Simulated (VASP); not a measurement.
# RbTlS (R3m) in VASP: single point with PBE

Aim: the single point of RbTlS with PBE.

Program: VASP 6.6.1. These are calculated values, not measurements. Logs are shortened: lines on timing, memory, paths and dates and some standing lists are left out, and cuts for length are marked.

## 1. The cell of the first run

The structure is trigonal, space group R3m (No. 160). Conventional cell: a = 5.795 Å, b = 5.795 Å, c = 11.512 Å, α = 90.00°, β = 90.00°, γ = 120.00°. Within 4.3 Å of Rb (site symmetry 3m) lie 4 S at 3.23 to 3.40 Å and 6 Tl at 3.73 to 4.00 Å. Within 3.8 Å of Tl (site symmetry 3m) lie 4 S at 2.80 to 3.50 Å and 3 Rb at 3.73 Å. Within 3.7 Å of S (site symmetry 3m) lie 4 Tl at 2.80 to 3.50 Å and 4 Rb at 3.23 to 3.40 Å.

The cell was built from a structure type or drawn by symmetry, and may not be a known phase.

## 2. Single point, PBE

File INCAR:

```
PREC = Accurate
ENCUT = 500
EDIFF = 1E-6
ISMEAR = 0
SIGMA = 0.15
LREAL = F
LASPH = T
NELM = 120
ALGO = Normal
ISIF = 2
LWAVE = F
LCHARG = F
GGA = PE
NBANDS = 21
GGA_COMPAT = F
```

File KPOINTS:

```
regular mesh
0
Gamma
  3 3 3
```

File POSCAR:

```
RbTlS
1.0
    2.8973466646      1.6727838752      3.8374534448
   -2.8973466646      1.6727838752      3.8374534448
    0.0000000000     -3.3455677551      3.8374534427
Rb Tl S
1 1 1
Direct
    0.8756993916      0.8756993916      0.8756993916
    0.3515297020      0.3515297020      0.3515297020
    0.5948053064      0.5948053064      0.5948053064
```

Potentials or basis: VASP PAW PBE potentials, release 64 (Rb_sv, Tl_d, S).

Launch:

```
$ cat potpaw_PBE.64/Rb_sv/POTCAR potpaw_PBE.64/Tl_d/POTCAR potpaw_PBE.64/S/POTCAR > POTCAR
$ mpirun -np 1 vasp_std > vasp.out
```

OUTCAR:

```text
PREC = Accurate
   ENCUT = 500
   EDIFF = 1E-6
   ISMEAR = 0
   LREAL = F
   LASPH = T
   NELM = 120
   ISIF = 2
   GGA = PE

 ion  position               nearest neighbor table
   1  0.876  0.876  0.876-   3 3.23   3 3.40   3 3.40   3 3.40   2 3.73   2 3.73   2 3.73   2 4.00
                             2 4.00   2 4.00
   2  0.352  0.352  0.352-   3 2.80   1 3.73   1 3.73   1 3.73   1 4.00   1 4.00   1 4.00
   3  0.595  0.595  0.595-   2 2.80   1 3.23   1 3.40   1 3.40   1 3.40

  LATTYP: Found a trigonal (rhomboedric) cell.
 ALAT       =     5.0910580952
 COS(alpha) =     0.3522389768

  Lattice vectors:

 A1 = (   2.8973466646,   1.6727838752,   3.8374534448)
 A2 = (  -2.8973466646,   1.6727838752,   3.8374534448)
 A3 = (   0.0000000000,  -3.3455677551,   3.8374534427)

Analysis of symmetry for initial positions (statically):
=====================================================================
 Subroutine PRICEL returns:
 Original cell was already a primitive cell.

 Routine SETGRP: Setting up the symmetry group for a
 trigonal (rhombohedral) supercell.

 Subroutine GETGRP returns: Found  6 space group operations
 (whereof  6 operations were pure point group operations)
 out of a pool of 12 trial point group operations.

The static configuration has the point symmetry C_3v.

Analysis of symmetry for dynamics (positions and initial velocities):
=====================================================================
 Subroutine PRICEL returns:
 Original cell was already a primitive cell.

 Routine SETGRP: Setting up the symmetry group for a
 trigonal (rhombohedral) supercell.

 Subroutine GETGRP returns: Found  6 space group operations
 (whereof  6 operations were pure point group operations)
 out of a pool of 12 trial point group operations.

The dynamic configuration has the point symmetry C_3v.

 Subroutine INISYM returns: Found  6 space group operations
 (whereof  6 operations are pure point group operations),
 and found     1 'primitive' translations

----------------------------------------------------------------------------------------

                                     Primitive cell

  volume of cell :     111.5924

  direct lattice vectors                    reciprocal lattice vectors
     2.897346665  1.672783875  3.837453445     0.172571686  0.099634310  0.086863160
    -2.897346665  1.672783875  3.837453445    -0.172571686  0.099634310  0.086863160
     0.000000000 -3.345567755  3.837453443     0.000000000 -0.199268619  0.086863160

  length of vectors
     5.091058095  5.091058095  5.091058095     0.217377992  0.217377992  0.217377992

  position of ions in fractional coordinates (direct lattice)
     0.875699392  0.875699392  0.875699392
     0.351529702  0.351529702  0.351529702
     0.594805306  0.594805306  0.594805306

  ion indices of the primitive-cell ions
   primitive index   ion index
                 1           1
                 2           2
                 3           3

----------------------------------------------------------------------------------------

 KPOINTS: regular mesh

Automatic generation of k-mesh.
 Grid dimensions read from file:
 generate k-points for:    3    3    3

 Generating k-lattice:

  Cartesian coordinates                     Fractional coordinates (reciprocal lattice)
     0.057523895  0.033211437  0.028954387     0.333333333  0.000000000  0.000000000
    -0.057523895  0.033211437  0.028954387     0.000000000  0.333333333  0.000000000
     0.000000000 -0.066422873  0.028954387    -0.000000000 -0.000000000  0.333333333

  Length of vectors
     0.072459331  0.072459331  0.072459331

  Shift w.r.t. Gamma in fractional coordinates (k-lattice)
     0.000000000  0.000000000  0.000000000

 Subroutine IBZKPT returns following result:
 ===========================================

 Found      6 irreducible k-points:

 Following reciprocal coordinates:
            Coordinates               Weight
  0.000000  0.000000  0.000000      1.000000
  0.333333  0.000000  0.000000      6.000000
  0.333333  0.333333  0.000000      6.000000
 -0.333333  0.333333  0.000000      6.000000
  0.333333  0.333333  0.333333      2.000000
 -0.333333  0.333333  0.333333      6.000000
   k-points           NKPTS =      6   k-points in BZ     NKDIM =      6   number of bands    NBANDS=     21
   number of dos      NEDOS =    301   number of ions     NIONS =      3
   total plane-waves  NPLWV =  64000
   dimension x,y,z NGX =    40 NGY =   40 NGZ =   40
   dimension x,y,z NGXF=    80 NGYF=   80 NGZF=   80
   ions per type =               1   1   1
   NGX,Y,Z   is equivalent  to a cutoff of  13.06, 13.06, 13.06 a.u.
   NGXF,Y,Z  is equivalent  to a cutoff of  26.12, 26.12, 26.12 a.u.
 SYSTEM =  unknown system
   PREC   = accura    normal or accurate (medium, high low for compatibility)
   ISTART =      0    job   : 0-new  1-cont  2-samecut
   ICHARG =      2    charge: 1-file 2-atom 10-const
   ISPIN  =      1    spin polarized calculation?
   LNONCOLLINEAR =      F non collinear calculations
   LSORBIT =      F    spin-orbit coupling
   LASPH  =      T    aspherical Exc in radial PAW
   ENCUT  =  500.0 eV  36.75 Ry    6.06 a.u.   9.28  9.28  9.28*2*pi/ulx,y,z
   NELM   =    120;   NELMIN=  2; NELMDL= -5     # of ELM steps
   EDIFF  = 0.1E-05   stopping-criterion for ELM
   LREAL  =      F    real-space projection
   EDIFFG = 0.1E-04   stopping-criterion for IOM
   NSW    =      0    number of steps for IOM
   IBRION =     -1    ionic relax: 0-MD 1-quasi-New 2-CG
   NFREE  =      0    steps in history (QN), initial steepest desc. (CG)
   ISIF   =      2    stress and relaxation
   ISYM   =      2    0-nonsym 1-usesym 2-fastsym
   POTIM  = 0.5000    time-step for ionic-motion
   TEBEG  =    0.0;   TEEND  =   0.0 temperature during run
   PSTRESS=    0.0 pullay stress
   NELECT =      28.0000    total number of electrons
   NUPDOWN=      -1.0000    fix difference up-down
   EMIN   =  10.00;   EMAX   =-10.00  energy-range for DOS
   EFERMI =   0.00;   METHOD = LEGACY
   ISMEAR =     0;   SIGMA  =   0.15  broadening in eV -4-tet -1-fermi 0-gaus
   EFERMI_NEDOS =   21; number of points for ismear=-14 and -15
   IALGO  =     38    algorithm
   IMIX   =      4    mixing-type and parameters
     AMIX     =   0.40;   BMIX     =  1.00
     AMIX_MAG =   1.60;   BMIX_MAG =  1.00
  volume/ion in A,a.u.               =      37.20       251.02
  Fermi-wavevector in a.u.,A,eV,Ry     =   1.032562  1.951258 14.506305  1.066183
  Thomas-Fermi vector in A             =   2.166765
   LORBIT       =      0    0 simple, 1 ext, 2 COOP (PROOUT), +10 PAW based schemes
   GGA     = PE    functional components
   LHFCALC =     F    Hartree Fock is set to
   AEXX    =    0.0000 exact exchange contribution
   IVDW    =     0    specifies the selected vdW correction
   LEPSILON=     F    determine dielectric tensor
   LRPA    =     F    only Hartree local field effects (RPA)
 non-spin polarized calculation
 Gauss-broadening in eV      SIGMA  =   0.15
  energy-cutoff  :      500.00
  volume of cell :      111.59
 maximum number of plane-waves:      2835
 NGX is ok and might be reduce to    40
   NGX = 19   NGY = 19   NGZ = 19

 number of electron      27.9999999 magnetization

 Free energy of the ion-electron system (eV)
  ---------------------------------------------------
  ext. energy  EPLUGINS =         0.00000000
  ---------------------------------------------------
  free energy    TOTEN  =        -9.19120262 eV

  energy without entropy =       -9.19120262  energy(sigma->0) =       -9.19120262

 E-fermi :   2.0229     XC(G=0):  -7.7674

 val. band max:        1.3554225324   @ k =  -0.3333   0.3333   0.0000
 cond. band min:       3.1645918446   @ k =   0.3333   0.3333   0.0000
 fundamental gap:      1.8091693122
 Fermi energy:         2.0229376470

 k-point     1 :       0.0000    0.0000    0.0000
  band No.  band energies     occupation
      1     -24.9216      2.00000
      2      -9.5965      2.00000
      3      -9.3022      2.00000
      4      -9.3022      2.00000
      5      -9.1923      2.00000
      6      -9.1923      2.00000
[... 13 lines left out ...]
     20       7.1250      0.00000
     21       8.4201      0.00000

 k-point     2 :       0.3333    0.0000    0.0000
  band No.  band energies     occupation
      1     -24.9198      2.00000
      2      -9.7999      2.00000
      3      -9.3527      2.00000
      4      -9.3225      2.00000
      5      -9.2366      2.00000
      6      -9.2139      2.00000
[... 13 lines left out ...]
     20       8.9672      0.00000
     21       9.2315      0.00000

 k-point     3 :       0.3333    0.3333    0.0000
  band No.  band energies     occupation
      1     -24.9187      2.00000
      2      -9.8158      2.00000
      3      -9.3133      2.00000
      4      -9.2951      2.00000
      5      -9.2061      2.00000
      6      -9.1821      2.00000
[... 13 lines left out ...]
     20       8.1546      0.00000
     21       9.0447      0.00000

 k-point     4 :      -0.3333    0.3333    0.0000
  band No.  band energies     occupation
      1     -24.9184      2.00000
      2      -9.8575      2.00000
      3      -9.3428      2.00000
      4      -9.2992      2.00000
      5      -9.2299      2.00000
      6      -9.1984      2.00000
[... 13 lines left out ...]
     20       8.2187      0.00000
     21       8.9966      0.00000

 k-point     5 :       0.3333    0.3333    0.3333
  band No.  band energies     occupation
      1     -24.9180      2.00000
      2      -9.7637      2.00000
      3      -9.3916      2.00000
      4      -9.3916      2.00000
      5      -9.1931      2.00000
      6      -9.1931      2.00000
[... 13 lines left out ...]
     20       7.9746      0.00000
     21      10.1724      0.00000

 k-point     6 :      -0.3333    0.3333    0.3333
  band No.  band energies     occupation
      1     -24.9175      2.00000
      2      -9.8576      2.00000
      3      -9.3727      2.00000
      4      -9.3213      2.00000
      5      -9.2075      2.00000
      6      -9.1812      2.00000
[... 13 lines left out ...]
     20       8.5950      0.00000
     21       9.3819      0.00000

------------------------ aborting loop because EDIFF is reached ----------------------------------------

  FORCE on cell =-STRESS in cart. coord.  units (eV):
  Direction    XX          YY          ZZ          XY          YZ          ZX
  --------------------------------------------------------------------------------------
  -------------------------------------------------------------------------------------
  Total        0.0614803      0.0614803      0.0562510     -0.0000000      0.0000000      0.0000000
  in kB        0.8826973      0.8826973      0.8076188     -0.0000000      0.0000000      0.0000000
  external PRESSURE =       0.8576711 kB  Pullay stress =       0.0000000 kB

 VOLUME and BASIS-vectors are now :
 -----------------------------------------------------------------------------
  energy-cutoff  :      500.00
  volume of cell :      111.59
      direct lattice vectors                 reciprocal lattice vectors
     2.897346665  1.672783875  3.837453445     0.172571686  0.099634310  0.086863160
    -2.897346665  1.672783875  3.837453445    -0.172571686  0.099634310  0.086863160
     0.000000000 -3.345567755  3.837453443     0.000000000 -0.199268619  0.086863160

 POSITION                                       TOTAL-FORCE (eV/Angst)
 -----------------------------------------------------------------------------------
      0.00000     -0.00000     10.08137         0.000000     -0.000000      0.004356
      0.00000     -0.00000      4.04694         0.000000      0.000000     -0.025738
      0.00000     -0.00000      6.84761         0.000000     -0.000000      0.021381
 -----------------------------------------------------------------------------------
    total drift:                               -0.000000     -0.000000     -0.000148

  FREE ENERGIE OF THE ION-ELECTRON SYSTEM (eV)
  ---------------------------------------------------
  free  energy   TOTEN  =        -9.1912026166 eV

  energy  without entropy=       -9.1912026166  energy(sigma->0) =       -9.19120262
```

Wall time 11 s (1 thread of Intel Xeon 6975P-C (Granite Rapids), shared host); peak memory 0.23 GiB.

What came out:

```yaml
Free_energy: -9.1912 eV
Pressure: 0.1 GPa
Largest_force: 0.026 eV/Å
Band_gap_on_the_k_mesh: 1.81 eV (least direct gap 1.95 eV)
```

Forces in eV/Å, atoms in the order of the input:
```
Rb   0.000  0.000  0.004
Tl   0.000  0.000 -0.026
S    0.000  0.000  0.021
```

Levels at points of the mesh, in eV from the valence-band top:
| k point | band 10 | band 11 | band 12 | band 13 | band 14 | band 15 | band 16 | band 17 | band 18 | band 19 |
| --- | --- | --- | --- | --- | --- | --- | --- | --- | --- | --- |
| (0.00, 0.00, 0.00) | -10.25 | -4.54 | -0.90 | -0.80 | -0.80 | 3.03 | 3.03 | 4.15 | 4.93 | 5.77 |

Caveat: the k points lie up to 0.46 Å⁻¹ apart; spin-orbit coupling is left out, which moves the levels of the heavy elements; an odd mesh through Γ misses points on the zone boundary, where band edges can lie.
